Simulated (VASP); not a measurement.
Runs of VASP 6.6.1 on S. The structure is that of space group Fd-3m (No. 227), or close to it. The cells are those of the table. This isn't the form of S at room conditions, which is orthorhombic, of S8 rings.

```csv
cell,gap on the mesh (eV),pressure (GPa)
"a = 4.123 Å, angles 60.0°, 2 atoms",none,-1.0
"a = 4.012 Å, angles 60.0°, 2 atoms",none,(a)
"a = 4.150 Å, angles 60.0°, 2 atoms",none,-1.7
"a = 4.041 Å, angles 60.0°, 2 atoms",none,1.8
```

Alike in all rows: task single point; level PBE; potentials or basis VASP PAW PBE potentials, release 64 (S); no spin polarisation; k mesh 32 × 32 × 32; cutoff (eV) 520; smearing fermi-dirac 0.0612256 eV.

Question: Fill in the values left out.

Answer: (a) 2.9.

A gap of «none» marks levels without a gap at the run's occupations.

Run times: 4 timed runs behind this (PBE single point; inputs of 2 atoms) took 5.6 to 13 min of wall time each, on one MPI rank of Intel Xeon 6975P-C (Granite Rapids) or Intel Xeon 8259CL. The hosts were shared with other jobs.
